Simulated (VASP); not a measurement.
# MoS2 in VASP: single point with LDA

Aim: the single point of MoS2 with LDA.

Program: VASP 6.6.1. These are calculated values, not measurements. Logs are shortened: lines on timing, memory, paths and dates and some standing lists are left out, and cuts for length are marked.

### Step 1. The cell of the first run

The cell holds a sheet with vacuum, 3 atoms: a = 3.120 Å, b = 3.120 Å, c = 30.040 Å, α = 90.00°, β = 90.00°, γ = 120.00°.

### Step 2. Single point, LDA

INCAR reads:

```
ALGO = Normal
DIPOL = 0.5 0.5 0.285
EDIFF = 1E-6
ENCUT = 400
GGA = CA
GGA_COMPAT = F
IDIPOL = 3
ISIF = 2
ISMEAR = 0
LASPH = T
LCHARG = F
LDIPOL = T
LREAL = F
LWAVE = F
NBANDS = 20
NELM = 120
NELMDL = -8
PREC = Accurate
SIGMA = 0.03
```

KPOINTS reads:

```
k-points
0
Gamma
  12 12 1
```

POSCAR reads:

```
MoS2
1.0
    3.1200736084      0.0000000000      0.0000000000
   -1.5600368042      2.7020630066      0.0000000000
    0.0000000000      0.0000000000     30.0399999981
S Mo
2 1
Direct
    0.6666666667      0.3333333333      0.2332572949
    0.6666666667      0.3333333333      0.3366494961
    0.3333333333      0.6666666667      0.2849533955
```

Potentials or basis: VASP PAW LDA potentials, release 64 (S, Mo_sv).

Launch:

```
cat potpaw_LDA.64/S/POTCAR potpaw_LDA.64/Mo_sv/POTCAR > POTCAR
mpirun -np 1 vasp_std > vasp.out
```

OUTCAR:

```text
EDIFF = 1E-6
   ENCUT = 400
   GGA = CA
   ISIF = 2
   ISMEAR = 0
   LASPH = T
   LREAL = F
   NELM = 120
   NELMDL = -8
   PREC = Accurate

 ion  position               nearest neighbor table
   1  0.667  0.333  0.233-   3 2.38   3 2.38   3 2.38
   2  0.667  0.333  0.337-   3 2.38   3 2.38   3 2.38
   3  0.333  0.667  0.285-   1 2.38   2 2.38   1 2.38   2 2.38   1 2.38   2 2.38

  LATTYP: Found a hexagonal cell.
 ALAT       =     3.1200736084
 C/A-ratio  =     9.6279779801

  Lattice vectors:

 A1 = (   3.1200736084,   0.0000000000,   0.0000000000)
 A2 = (  -1.5600368042,   2.7020630066,   0.0000000000)
 A3 = (   0.0000000000,   0.0000000000,  30.0399999981)

Analysis of symmetry for initial positions (statically):
=====================================================================
 Subroutine PRICEL returns:
 Original cell was already a primitive cell.

 Routine SETGRP: Setting up the symmetry group for a
 hexagonal supercell.

 Subroutine GETGRP returns: Found 12 space group operations
 (whereof  6 operations were pure point group operations)
 out of a pool of 24 trial point group operations.

The static configuration has the point symmetry C_3v.
 The point group associated with its full space group is D_3h.

Analysis of symmetry for dynamics (positions and initial velocities):
=====================================================================
 Subroutine PRICEL returns:
 Original cell was already a primitive cell.

 Routine SETGRP: Setting up the symmetry group for a
 hexagonal supercell.

 Subroutine GETGRP returns: Found 12 space group operations
 (whereof  6 operations were pure point group operations)
 out of a pool of 24 trial point group operations.

The dynamic configuration has the point symmetry C_3v.
 The point group associated with its full space group is D_3h.

 Subroutine INISYM returns: Found 12 space group operations
 (whereof  6 operations are pure point group operations),
 and found     1 'primitive' translations

----------------------------------------------------------------------------------------

                                     Primitive cell

  volume of cell :     253.2563

  direct lattice vectors                    reciprocal lattice vectors
     3.120073608  0.000000000  0.000000000     0.320505259  0.185043798  0.000000000
    -1.560036804  2.702063007  0.000000000     0.000000000  0.370087595  0.000000000
     0.000000000  0.000000000 30.039999998     0.000000000  0.000000000  0.033288948

  length of vectors
     3.120073608  3.120073608 30.039999998     0.370087595  0.370087595  0.033288948

  position of ions in fractional coordinates (direct lattice)
     0.666666667  0.333333333  0.233257295
     0.666666667  0.333333333  0.336649496
     0.333333333  0.666666667  0.284953395

  ion indices of the primitive-cell ions
   primitive index   ion index
                 1           1
                 2           2
                 3           3

----------------------------------------------------------------------------------------

 KPOINTS: k-points

Automatic generation of k-mesh.
 Grid dimensions read from file:
 generate k-points for:   12   12    1

 Generating k-lattice:

  Cartesian coordinates                     Fractional coordinates (reciprocal lattice)
     0.026708772  0.015420316  0.000000000     0.083333333  0.000000000  0.000000000
     0.000000000  0.030840633  0.000000000     0.000000000  0.083333333  0.000000000
     0.000000000  0.000000000  0.033288948     0.000000000  0.000000000  1.000000000

  Length of vectors
     0.030840633  0.030840633  0.033288948

  Shift w.r.t. Gamma in fractional coordinates (k-lattice)
     0.000000000  0.000000000  0.000000000

 Subroutine IBZKPT returns following result:
 ===========================================

 Found     19 irreducible k-points:

 Following reciprocal coordinates:
            Coordinates               Weight
  0.000000  0.000000  0.000000      1.000000
  0.083333 -0.000000  0.000000      6.000000
  0.166667 -0.000000  0.000000      6.000000
  0.250000 -0.000000  0.000000      6.000000
  0.333333 -0.000000  0.000000      6.000000
  0.416667 -0.000000  0.000000      6.000000
[... 11 lines left out ...]
  0.333333  0.250000  0.000000     12.000000
  0.333333  0.333333  0.000000      2.000000
   k-points           NKPTS =     19   k-points in BZ     NKDIM =     19   number of bands    NBANDS=     20
   number of dos      NEDOS =    301   number of ions     NIONS =      3
   total plane-waves  NPLWV =  78400
   dimension x,y,z NGX =    20 NGY =   20 NGZ =  196
   dimension x,y,z NGXF=    40 NGYF=   40 NGZF=  392
   ions per type =               2   1
   NGX,Y,Z   is equivalent  to a cutoff of  10.66, 10.66, 10.85 a.u.
   NGXF,Y,Z  is equivalent  to a cutoff of  21.31, 21.31, 21.69 a.u.
 SYSTEM =  unknown system
   PREC   = accura    normal or accurate (medium, high low for compatibility)
   ISTART =      0    job   : 0-new  1-cont  2-samecut
   ICHARG =      2    charge: 1-file 2-atom 10-const
   ISPIN  =      1    spin polarized calculation?
   LNONCOLLINEAR =      F non collinear calculations
   LSORBIT =      F    spin-orbit coupling
   LASPH  =      T    aspherical Exc in radial PAW
   ENCUT  =  400.0 eV  29.40 Ry    5.42 a.u.   5.09  5.09 48.99*2*pi/ulx,y,z
   NELM   =    120;   NELMIN=  2; NELMDL= -8     # of ELM steps
   EDIFF  = 0.1E-05   stopping-criterion for ELM
   LREAL  =      F    real-space projection
   EDIFFG = 0.1E-04   stopping-criterion for IOM
   NSW    =      0    number of steps for IOM
   IBRION =     -1    ionic relax: 0-MD 1-quasi-New 2-CG
   NFREE  =      0    steps in history (QN), initial steepest desc. (CG)
   ISIF   =      2    stress and relaxation
   ISYM   =      2    0-nonsym 1-usesym 2-fastsym
   POTIM  = 0.5000    time-step for ionic-motion
   TEBEG  =    0.0;   TEEND  =   0.0 temperature during run
   PSTRESS=    0.0 pullay stress
   NELECT =      26.0000    total number of electrons
   NUPDOWN=      -1.0000    fix difference up-down
   EMIN   =  10.00;   EMAX   =-10.00  energy-range for DOS
   EFERMI =   0.00;   METHOD = LEGACY
   ISMEAR =     0;   SIGMA  =   0.03  broadening in eV -4-tet -1-fermi 0-gaus
   EFERMI_NEDOS =   21; number of points for ismear=-14 and -15
   IALGO  =     38    algorithm
   IMIX   =      4    mixing-type and parameters
     AMIX     =   0.40;   BMIX     =  1.00
     AMIX_MAG =   1.60;   BMIX_MAG =  1.00
  volume/ion in A,a.u.               =      84.42       569.69
  Fermi-wavevector in a.u.,A,eV,Ry     =   0.766559  1.448587  7.994966  0.587613
  Thomas-Fermi vector in A             =   1.866925
   LORBIT       =      0    0 simple, 1 ext, 2 COOP (PROOUT), +10 PAW based schemes
   GGA     = CA    functional components
   LHFCALC =     F    Hartree Fock is set to
   AEXX    =    0.0000 exact exchange contribution
   IVDW    =     0    specifies the selected vdW correction
   LEPSILON=     F    determine dielectric tensor
   LRPA    =     F    only Hartree local field effects (RPA)
 non-spin polarized calculation
 Gauss-broadening in eV      SIGMA  =   0.03
  energy-cutoff  :      400.00
  volume of cell :      253.26
 maximum number of plane-waves:      4641
   NGX = 11   NGY = 11   NGZ = 97

 dipolmoment           0.000000      0.000000     -0.000007 electrons x Angstroem

 number of electron      26.0000001 magnetization

 dipolmoment           0.000000      0.000000      0.000005 electrons x Angstroem

 Free energy of the ion-electron system (eV)
  ---------------------------------------------------
  ext. energy  EPLUGINS =         0.00000000
  ---------------------------------------------------
  free energy    TOTEN  =       -24.36509318 eV

  energy without entropy =      -24.36509318  energy(sigma->0) =      -24.36509318

 E-fermi :  -3.3118     XC(G=0):  -2.6640

 val. band max:       -3.4460347903   @ k =   0.3333   0.3333   0.0000
 cond. band min:      -1.5770151781   @ k =   0.3333   0.3333   0.0000
 fundamental gap:      1.8690196122
 Fermi energy:        -3.3118339632

 k-point     1 :       0.0000    0.0000    0.0000
  band No.  band energies     occupation
      1     -63.8479      2.00000
      2     -38.2473      2.00000
      3     -37.9501      2.00000
      4     -37.9501      2.00000
      5     -17.6856      2.00000
      6     -16.2896      2.00000
[... 12 lines left out ...]
     19       2.3193      0.00000
     20       2.7489      0.00000

 k-point     2 :       0.0833   -0.0000    0.0000
  band No.  band energies     occupation
      1     -63.8446      2.00000
      2     -38.2409      2.00000
      3     -37.9824      2.00000
      4     -37.9574      2.00000
      5     -17.5724      2.00000
      6     -16.2444      2.00000
[... 12 lines left out ...]
     19       2.4598      0.00000
     20       2.9018      0.00000

 k-point     3 :       0.1667   -0.0000    0.0000
  band No.  band energies     occupation
      1     -63.8353      2.00000
      2     -38.2233      2.00000
      3     -38.0703      2.00000
      4     -37.9773      2.00000
      5     -17.2500      2.00000
      6     -16.1159      2.00000
[... 12 lines left out ...]
     19       2.8680      0.00000
     20       3.3315      0.00000

 k-point     4 :       0.2500   -0.0000    0.0000
  band No.  band energies     occupation
      1     -63.8226      2.00000
      2     -38.1991      2.00000
      3     -38.1887      2.00000
      4     -38.0043      2.00000
      5     -16.7710      2.00000
      6     -15.9266      2.00000
[... 12 lines left out ...]
     19       3.4914      0.00000
     20       4.0331      0.00000

 k-point     5 :       0.3333   -0.0000    0.0000
  band No.  band energies     occupation
      1     -63.8099      2.00000
      2     -38.3049      2.00000
      3     -38.1749      2.00000
      4     -38.0312      2.00000
      5     -16.2289      2.00000
      6     -15.7177      2.00000
[... 12 lines left out ...]
     19       4.0984      0.00000
     20       4.6055      0.00000

 k-point     6 :       0.4167   -0.0000    0.0000
  band No.  band energies     occupation
      1     -63.8005      2.00000
      2     -38.3886      2.00000
      3     -38.1571      2.00000
      4     -38.0508      2.00000
      5     -15.7716      2.00000
      6     -15.5490      2.00000
[... 12 lines left out ...]
     19       4.3226      0.00000
     20       4.6293      0.00000

 k-point     7 :       0.5000   -0.0000    0.0000
  band No.  band energies     occupation
      1     -63.7971      2.00000
      2     -38.4191      2.00000
      3     -38.1505      2.00000
      4     -38.0580      2.00000
      5     -15.5859      2.00000
      6     -15.4832      2.00000
[... 12 lines left out ...]
     19       4.4581      0.00000
     20       4.9378      0.00000
[... 162 lines left out ...]
 k-point    15 :       0.3333    0.1667    0.0000
  band No.  band energies     occupation
      1     -63.7971      2.00000
      2     -38.3607      2.00000
      3     -38.1506      2.00000
      4     -38.1194      2.00000
      5     -15.6101      2.00000
      6     -15.4607      2.00000
[... 12 lines left out ...]
     19       5.2620      0.00000
     20       5.3352      0.00000

 k-point    16 :       0.4167    0.1667    0.0000
  band No.  band energies     occupation
      1     -63.7941      2.00000
      2     -38.3809      2.00000
      3     -38.1450      2.00000
      4     -38.1321      2.00000
      5     -15.4472      2.00000
      6     -15.3966      2.00000
[... 12 lines left out ...]
     19       5.7930      0.00000
     20       5.8696      0.00000

 k-point    17 :       0.2500    0.2500    0.0000
  band No.  band energies     occupation
      1     -63.7971      2.00000
      2     -38.3331      2.00000
      3     -38.1507      2.00000
      4     -38.1481      2.00000
      5     -15.6180      2.00000
      6     -15.4531      2.00000
[... 12 lines left out ...]
     19       5.0704      0.00000
     20       5.3035      0.00000

 k-point    18 :       0.3333    0.2500    0.0000
  band No.  band energies     occupation
      1     -63.7924      2.00000
      2     -38.3388      2.00000
      3     -38.1949      2.00000
      4     -38.1418      2.00000
      5     -15.3671      2.00000
      6     -15.3431      2.00000
[... 12 lines left out ...]
     19       4.8791      0.00000
     20       5.8814      0.00000

 k-point    19 :       0.3333    0.3333    0.0000
  band No.  band energies     occupation
      1     -63.7907      2.00000
      2     -38.3037      2.00000
      3     -38.2499      2.00000
      4     -38.1386      2.00000
      5     -15.2959      2.00000
      6     -15.2764      2.00000
[... 12 lines left out ...]
     19       4.1682      0.00000
     20       6.1495      0.00000

------------------------ aborting loop because EDIFF is reached ----------------------------------------

 vacuum level on the upper side and lower side of the slab       (xc-potential included)        -0.007        -0.008

  FORCE on cell =-STRESS in cart. coord.  units (eV):
  Direction    XX          YY          ZZ          XY          YZ          ZX
  --------------------------------------------------------------------------------------
  -------------------------------------------------------------------------------------
  Total       -0.0276506     -0.0276506     -0.0536478      0.0000000      0.0000000     -0.0000000
  in kB       -0.1749264     -0.1749264     -0.3393926      0.0000000      0.0000000     -0.0000000
  external PRESSURE =      -0.2297485 kB  Pullay stress =       0.0000000 kB

 VOLUME and BASIS-vectors are now :
 -----------------------------------------------------------------------------
  energy-cutoff  :      400.00
  volume of cell :      253.26
      direct lattice vectors                 reciprocal lattice vectors
     3.120073608  0.000000000  0.000000000     0.320505259  0.185043798  0.000000000
    -1.560036804  2.702063007  0.000000000     0.000000000  0.370087595  0.000000000
     0.000000000  0.000000000 30.039999998     0.000000000  0.000000000  0.033288948

 POSITION                                       TOTAL-FORCE (eV/Angst)
 -----------------------------------------------------------------------------------
      1.56004      0.90069      7.00705        -0.000000      0.000000     -0.013567
      1.56004      0.90069     10.11295        -0.000000      0.000000      0.013567
     -0.00000      1.80138      8.56000         0.000000     -0.000000      0.000000
 -----------------------------------------------------------------------------------
    total drift:                                0.000001     -0.000000      0.000067

  FREE ENERGIE OF THE ION-ELECTRON SYSTEM (eV)
  ---------------------------------------------------
  free  energy   TOTEN  =       -24.3650931838 eV

  energy  without entropy=      -24.3650931838  energy(sigma->0) =      -24.36509318

 vacuum level on the upper side and lower side of the slab         2.699         2.699
```

It took 1.9 min on 1 thread of Intel Xeon 8481C, shared host; peak memory 0.24 GiB.

Results:

| Property | Result |
| --- | --- |
| Free energy | -24.3651 eV |
| Largest force | 0.014 eV/Å |
| Band gap on the k mesh | 1.87 eV |

Forces on the atoms (eV/Å):
```
S    0.000  0.000 -0.014
S    0.000  0.000  0.014
Mo   0.000  0.000  0.000
```
